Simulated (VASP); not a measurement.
Input of a VASP 6.6.1 run:

File INCAR:

```
PREC = Accurate ; ENCUT = 750
EDIFF = 1E-6 ; ISMEAR = 0
SIGMA = 0.1 ; LREAL = False
LASPH = True ; NELM = 120
ALGO = Normal ; ISIF = 2
LWAVE = False ; LCHARG = False
GGA = PE ; NBANDS = 22
GGA_COMPAT = False
```

Contents of KPOINTS:

```
Automatic mesh
0
Gamma
  18 18 8
```

The input POSCAR:

```
LiRuSe2
1.0
    3.5588762912      0.0000000000      0.0000000000
   -1.7794381456      3.0820772771      0.0000000000
    0.0000000000      0.0000000000      6.8670010538
Li Ru Se
1 1 2
Direct
    0.3333333333      0.6666666667      0.5000000000
    0.0000000000      0.0000000000      0.0000000000
    0.6666666667      0.3333333333      0.2193066663
    0.6666666667      0.3333333333      0.7806933337
```

Potentials or basis: VASP PAW PBE potentials, release 64 (Li_sv, Ru_pv, Se).

Run with:

```console
$ cat potpaw_PBE.64/Li_sv/POTCAR potpaw_PBE.64/Ru_pv/POTCAR potpaw_PBE.64/Se/POTCAR > POTCAR
$ mpirun -np 1 vasp_std > vasp.out
```

**Question.** Predict the pressure.

**Answer.** 0.1 GPa.

**Question.** Predict the largest force.

**Answer.** 0.014 eV/Å.

**Question.** Predict the band gap on the k mesh.

**Answer.** Zero (an odd number of electrons rules out a gap without spin polarisation).

Forces on the atoms (eV/Å):
```
Li   0.000  0.000  0.000
Ru   0.000  0.000  0.000
Se   0.000  0.000  0.014
Se   0.000  0.000 -0.014
```

Caveat: an odd number of electrons without spin polarisation forces a metal; a magnetic or distorted state may lie lower.

Run time: the PBE single point behind this (4 atoms in its input) needed 4 min on one MPI rank of Intel Xeon 6975P-C (Granite Rapids). The host was shared, so the time is rough.
